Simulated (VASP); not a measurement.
# PaBr2 (Fm-3m) in VASP: notebook

Runs on PaBr2. Level: PBE+U. Tasks: single point.

Program: VASP 6.6.1. These are calculated values, not measurements. Logs are shortened: lines on timing, memory, paths and dates and some standing lists are left out, and cuts for length are marked.

## Step 1: The cell of the first run

The structure is cubic, space group Fm-3m (No. 225). Conventional cell: a = 7.484 Å, b = 7.484 Å, c = 7.484 Å, α = 90.00°, β = 90.00°, γ = 90.00°. Within 4.3 Å of Pa (site symmetry m-3m) lie 8 Br at 3.24 Å. Br (site symmetry -43m) has 4 Pa at 3.24 Å and 6 Br at 3.74 Å within 4.3 Å.

## Step 2: Single point, PBE+U, collinear spin

Input file INCAR:

```
PREC = Accurate
ENCUT = 520
EDIFF = 1E-7
ISMEAR = 0
SIGMA = 0.05
LREAL = False
LASPH = True
NELM = 150
ALGO = Normal
ISIF = 2
LWAVE = False
LCHARG = True
ISPIN = 2
MAGMOM = 2 0 0
LORBIT = 11
LMAXMIX = 6
LDAU = True
LDAUTYPE = 2
LDAUL = 3 -1
LDAUU = 3 0
LDAUJ = 0 0
LDAUPRINT = 1
GGA = PE
LELF = True
LVHAR = True
NBANDS = 24
```

Input file KPOINTS:

```
regular mesh
0
Gamma
  8 8 8
```

Input file POSCAR:

```
PaBr2
1.0
    0.0000000000      3.7418117634      3.7418117634
    3.7418117634      0.0000000000      3.7418117634
    3.7418117634      3.7418117634      0.0000000000
Pa Br
1 2
Direct
    0.0000000000      0.0000000000      0.0000000000
    0.2500000000      0.2500000000      0.2500000000
    0.7500000000      0.7500000000      0.7500000000
```

Potentials or basis: VASP PAW PBE potentials, release 64 (Pa, Br).

Launch:

```bash
> cat potpaw_PBE.64/Pa/POTCAR potpaw_PBE.64/Br/POTCAR > POTCAR
> mpirun -np 1 vasp_std > vasp.out
```

OUTCAR:

```text
PREC = Accurate
   ENCUT = 520
   EDIFF = 1E-7
   ISMEAR = 0
   LREAL = False
   LASPH = True
   NELM = 150
   ISIF = 2
   ISPIN = 2
   LORBIT = 11
   GGA = PE

 ion  position               nearest neighbor table
   1  0.000  0.000  0.000-
   2  0.250  0.250  0.250-
   3  0.750  0.750  0.750-

  LATTYP: Found a face centered cubic cell.
 ALAT       =     7.4836235268

  Lattice vectors:

 A1 = (   0.0000000000,   3.7418117634,   3.7418117634)
 A2 = (   3.7418117634,   0.0000000000,   3.7418117634)
 A3 = (   3.7418117634,   3.7418117634,   0.0000000000)

Analysis of symmetry for initial positions (statically):
=====================================================================
 Subroutine PRICEL returns:
 Original cell was already a primitive cell.

 Routine SETGRP: Setting up the symmetry group for a
 face centered cubic supercell.

 Subroutine GETGRP returns: Found 48 space group operations
 (whereof 48 operations were pure point group operations)
 out of a pool of 48 trial point group operations.

The static configuration has the point symmetry O_h .

Analysis of symmetry for dynamics (positions and initial velocities):
=====================================================================
 Subroutine PRICEL returns:
 Original cell was already a primitive cell.

 Routine SETGRP: Setting up the symmetry group for a
 face centered cubic supercell.

 Subroutine GETGRP returns: Found 48 space group operations
 (whereof 48 operations were pure point group operations)
 out of a pool of 48 trial point group operations.

The dynamic configuration has the point symmetry O_h .

[... 188 lines left out ...]
  o =  0.0061  v =  0.0000  0.0000 -0.0000  0.0599 -0.6113 -0.0000  0.7891  0.0000  0.0000  0.0000  0.0000  0.0000  0.0000  0.0000      0.0000  0.0000  0.0000  0.0000  0.0000  0.0000  0.0000  0.0000  0.0000  0.0000  0.0000  0.0000  0.0000  0.0000
  o =  0.0061  v = -0.7906  0.0000 -0.6124 -0.0000  0.0000 -0.0000  0.0000  0.0000  0.0000  0.0000  0.0000  0.0000  0.0000  0.0000      0.0000  0.0000  0.0000  0.0000  0.0000  0.0000  0.0000  0.0000  0.0000  0.0000  0.0000  0.0000  0.0000  0.0000
  o =  0.0061  v =  0.0000  0.0000  0.0000 -0.9982 -0.0367  0.0000  0.0474  0.0000  0.0000  0.0000  0.0000  0.0000  0.0000  0.0000      0.0000  0.0000  0.0000  0.0000  0.0000  0.0000  0.0000  0.0000  0.0000  0.0000  0.0000  0.0000  0.0000  0.0000
  o =  0.0130  v =  0.0000  0.0000  0.0000  0.0000  0.0000  0.0000  0.0000  0.0000 -1.0000  0.0000  0.0000 -0.0000  0.0000 -0.0000      0.0000  0.0000  0.0000  0.0000  0.0000  0.0000  0.0000  0.0000  0.0000  0.0000  0.0000  0.0000  0.0000  0.0000
  o =  0.0145  v =  0.0000  1.0000 -0.0000  0.0000  0.0000 -0.0000 -0.0000  0.0000  0.0000  0.0000  0.0000  0.0000  0.0000  0.0000      0.0000  0.0000  0.0000  0.0000  0.0000  0.0000  0.0000  0.0000  0.0000  0.0000  0.0000  0.0000  0.0000  0.0000
  o =  0.7210  v =  0.0000  0.0000 -0.0000  0.0000  0.7906  0.0050  0.6124  0.0000  0.0000  0.0000  0.0000  0.0000  0.0000  0.0000      0.0000  0.0000  0.0000  0.0000  0.0000  0.0000  0.0000  0.0000  0.0000  0.0000  0.0000  0.0000  0.0000  0.0000
  o =  0.7210  v =  0.6124  0.0000 -0.7906 -0.0000  0.0000 -0.0000  0.0000  0.0000  0.0000  0.0000  0.0000  0.0000  0.0000  0.0000      0.0000  0.0000  0.0000  0.0000  0.0000  0.0000  0.0000  0.0000  0.0000  0.0000  0.0000  0.0000  0.0000  0.0000
  o =  0.7210  v =  0.0000  0.0000 -0.0000  0.0000 -0.0040  1.0000 -0.0031  0.0000  0.0000  0.0000  0.0000  0.0000  0.0000  0.0000      0.0000  0.0000  0.0000  0.0000  0.0000  0.0000  0.0000  0.0000  0.0000  0.0000  0.0000  0.0000  0.0000  0.0000

 number of electron      27.0000002 magnetization       2.9869721

 Free energy of the ion-electron system (eV)
  ---------------------------------------------------
  ext. energy  EPLUGINS =         0.00000000
  ---------------------------------------------------
  free energy    TOTEN  =       -13.04600113 eV

  energy without entropy =      -13.02844648  energy(sigma->0) =      -13.03722381

 E-fermi :   5.9236     XC(G=0):  -8.5611

 val. band max:        5.9203317238   @ k =   0.5000   0.2500   0.0000
 cond. band min:       5.9252679171   @ k =   0.5000   0.3750   0.0000
 fundamental gap:      0.0049361933
 Fermi energy:         5.9235872566

 spin component 1

 k-point     1 :       0.0000    0.0000    0.0000
  band No.  band energies     occupation
      1     -36.4652      1.00000
      2     -13.4007      1.00000
      3     -13.4007      1.00000
      4     -13.4006      1.00000
      5     -11.8634      1.00000
      6     -11.1493      1.00000
[... 1289 lines left out ...]
     23       9.6156      0.00000
     24       9.7012      0.00000

 [... further k-points ...]
[... 5 lines left out ...]
  --------------------------------------------------------------------------------------
  -------------------------------------------------------------------------------------
  Total       -1.1586992     -1.1586992     -1.1586992     -0.0000000      0.0000000      0.0000000
  in kB      -17.7176237    -17.7176237    -17.7176237     -0.0000000      0.0000000      0.0000000
  external PRESSURE =     -17.7176237 kB  Pullay stress =       0.0000000 kB

 VOLUME and BASIS-vectors are now :
 -----------------------------------------------------------------------------
  energy-cutoff  :      520.00
  volume of cell :      104.78
      direct lattice vectors                 reciprocal lattice vectors
     0.000000000  3.741811763  3.741811763    -0.133625108  0.133625108  0.133625108
     3.741811763  0.000000000  3.741811763     0.133625108 -0.133625108  0.133625108
     3.741811763  3.741811763  0.000000000     0.133625108  0.133625108 -0.133625108

 POSITION                                       TOTAL-FORCE (eV/Angst)
 -----------------------------------------------------------------------------------
      0.00000      0.00000      0.00000         0.000000     -0.000000      0.000000
      1.87091      1.87091      1.87091         0.000000      0.000000      0.000000
      5.61272      5.61272      5.61272        -0.000000     -0.000000     -0.000000
 -----------------------------------------------------------------------------------
    total drift:                               -0.000000     -0.000000      0.000000

  FREE ENERGIE OF THE ION-ELECTRON SYSTEM (eV)
  ---------------------------------------------------
  free  energy   TOTEN  =       -13.0460011309 eV

  energy  without entropy=      -13.0284464793  energy(sigma->0) =      -13.03722381

 total charge

# of ion       s       p       d       f       tot
--------------------------------------------------
    1        2.079   5.726   0.484   2.210  10.500
    2        1.607   3.252   0.023   0.000   4.881
    3        1.607   3.252   0.023   0.000   4.881
--------------------------------------------------
tot          5.292  12.230   0.530   2.210  20.262

 magnetization (x)

# of ion       s       p       d       f       tot
--------------------------------------------------
    1        0.047   0.027   0.235   2.155   2.463
    2        0.001  -0.032   0.017   0.000  -0.014
    3        0.001  -0.032   0.017   0.000  -0.014
--------------------------------------------------
tot          0.049  -0.037   0.268   2.155   2.435
```

OSZICAR:

```text
N       E                     dE             d eps       ncg     rms          rms(c)
DAV:   1     0.247771060627E+03    0.24777E+03   -0.10423E+04  2784   0.997E+02
DAV:   2     0.217730369164E+02   -0.22600E+03   -0.20969E+03  3144   0.233E+02
[... 15 lines left out ...]
DAV:  18    -0.130459955139E+02    0.14690E-04   -0.16369E-04  4288   0.696E-02    0.637E-03
DAV:  19    -0.130459991843E+02   -0.36703E-05   -0.13919E-05  4056   0.208E-02    0.114E-02
DAV:  20    -0.130460022514E+02   -0.30671E-05   -0.21685E-05  4296   0.242E-02    0.228E-02
DAV:  21    -0.130460012986E+02    0.95276E-06   -0.35406E-06  4160   0.111E-02    0.122E-02
DAV:  22    -0.130460010619E+02    0.23674E-06   -0.29703E-06  4224   0.895E-03    0.236E-03
DAV:  23    -0.130460011309E+02   -0.68997E-07   -0.18290E-07  3464   0.246E-03
   1 F= -.13046001E+02 E0= -.13037224E+02  d E =-.175547E-01  mag=     2.9870
```

It took 2.4 min on 1 thread of AMD EPYC 9R45 (Zen 5), shared host; peak memory 0.33 GiB.

What came out:

```
Free energy                                           : -13.0460 eV
Pressure                                              : -1.8 GPa
Band gap on the k mesh                                : zero (filled and empty bands overlap)
Net moment                                            : 2.99 μB per cell
Site moments                                          : Pa +2.46; Br -0.01 μB
Valence electrons inside the program's atomic spheres : Pa 10.50; Br 4.88
```

Eigenvalues of the final occupation matrices:
| site | spin | trace | eigenvalues |
| --- | --- | --- | --- |
| site 1 f | 1 | 2.20 | 0.01 0.01 0.01 0.01 0.72 0.72 0.72 |
| site 1 f | 2 | 0.03 | 0.00 0.00 0.00 0.00 0.00 0.00 0.01 |

Caveat: spin-orbit coupling is left out, which moves the levels of the heavy elements.

## Step 3: Single point, PBE+U, collinear spin

This run uses another cell than the first one, of 32.77 Å³/atom.

Input file POSCAR:

```
PaBr2
1.0
    0.0000000000      3.6632763342      3.6632763342
    3.6632763342      0.0000000000      3.6632763342
    3.6632763342      3.6632763342      0.0000000000
Pa Br
1 2
Direct
    0.0000000000      0.0000000000      0.0000000000
    0.2500000000      0.2500000000      0.2500000000
    0.7500000000      0.7500000000      0.7500000000
```

Input file INCAR.step1:

```
  PREC = Accurate
  ENCUT = 520
  EDIFF = 1E-6
  ISMEAR = 0
  SIGMA = 0.05
  LREAL = False
  LASPH = True
  NELM = 150
  ALGO = Normal
  ISIF = 2
  LWAVE = False
  LCHARG = True
  ISPIN = 2
  MAGMOM = 2.37 0 0
  LMAXMIX = 6
  LDAU = True
  LDAUTYPE = 2
  LDAUL = 3 -1
  LDAUU = 3 0
  LDAUJ = 0 0
  LDAUPRINT = 1
  GGA = PE
  NBANDS = 24
```

Input file KPOINTS.step1:

```
regular mesh
0
Gamma
  8 8 8
```

Input file INCAR.step2:

```
  PREC = Accurate
  ENCUT = 520
  EDIFF = 1E-6
  ISMEAR = -5
  SIGMA = 0.05
  LREAL = False
  LASPH = True
  NELM = 150
  ALGO = Normal
  ISIF = 2
  LWAVE = False
  LCHARG = False
  ISPIN = 2
  MAGMOM = 2.37 0 0
  LORBIT = 11
  LMAXMIX = 6
  LDAU = True
  LDAUTYPE = 2
  LDAUL = 3 -1
  LDAUU = 3 0
  LDAUJ = 0 0
  LDAUPRINT = 1
  GGA = PE
  NBANDS = 24
  NEDOS = 1001
  ICHARG = 11
```

Input file KPOINTS.step2:

```
regular mesh
0
Gamma
  12 12 12
```

Potentials or basis: VASP PAW PBE potentials, release 64 (Pa, Br).

Launch:

```bash
> cat potpaw_PBE.64/Pa/POTCAR potpaw_PBE.64/Br/POTCAR > POTCAR
> cp INCAR.step1 INCAR
> cp KPOINTS.step1 KPOINTS
> mpirun -np 1 vasp_std > vasp.out
> cp INCAR.step2 INCAR
> cp KPOINTS.step2 KPOINTS
> mpirun -np 1 vasp_std > vasp.out
```

Wall time 3.6 min (1 thread of AMD EPYC 9R45 (Zen 5), shared host); peak memory 0.44 GiB.

It converged, with:

- Net moment: 2.99 μB per cell
- Site moments: Pa +2.42; Br -0.01 μB
- Valence electrons inside the program's atomic spheres: Pa 10.54; Br 4.89

Levels at points of the mesh, in eV from the Fermi level:
Spin up:
| k point | band 11 | band 12 | band 13 | band 14 | band 15 | band 16 | band 17 | band 18 | band 19 | band 20 |
| --- | --- | --- | --- | --- | --- | --- | --- | --- | --- | --- |
| (0.00, 0.00, 0.00) | -4.75 | -4.75 | -0.65 | -0.41 | -0.41 | -0.01 | -0.01 | -0.01 | 2.37 | 2.37 |
| (0.50, 0.00, 0.00) | -5.51 | -5.51 | -0.05 | -0.05 | 0.00 | 0.18 | 0.18 | 1.15 | 1.25 | 2.40 |
| (0.50, 0.50, 0.00) | -5.00 | -4.46 | -0.83 | -0.43 | 0.04 | 0.04 | 0.75 | 0.89 | 1.92 | 1.92 |
Spin down:
```tsv
k point	band 10	band 11	band 12	band 13	band 14	band 15
(0.00, 0.00, 0.00)	-4.70	-4.70	-4.70	0.00	0.45	0.45
(0.50, 0.00, 0.00)	-5.72	-5.40	-5.40	1.08	1.08	1.85
(0.50, 0.50, 0.00)	-4.90	-4.90	-4.43	-0.05	1.49	1.96
```

Eigenvalues of the final occupation matrices:
```csv
site,spin,trace,eigenvalues
site 1 f,1,2.07,0.01 0.01 0.01 0.02 0.68 0.68 0.68
site 1 f,2,0.04,0.00 0.00 0.00 0.00 0.00 0.00 0.02
```

Caveat: spin-orbit coupling is left out, which moves the levels of the heavy elements.
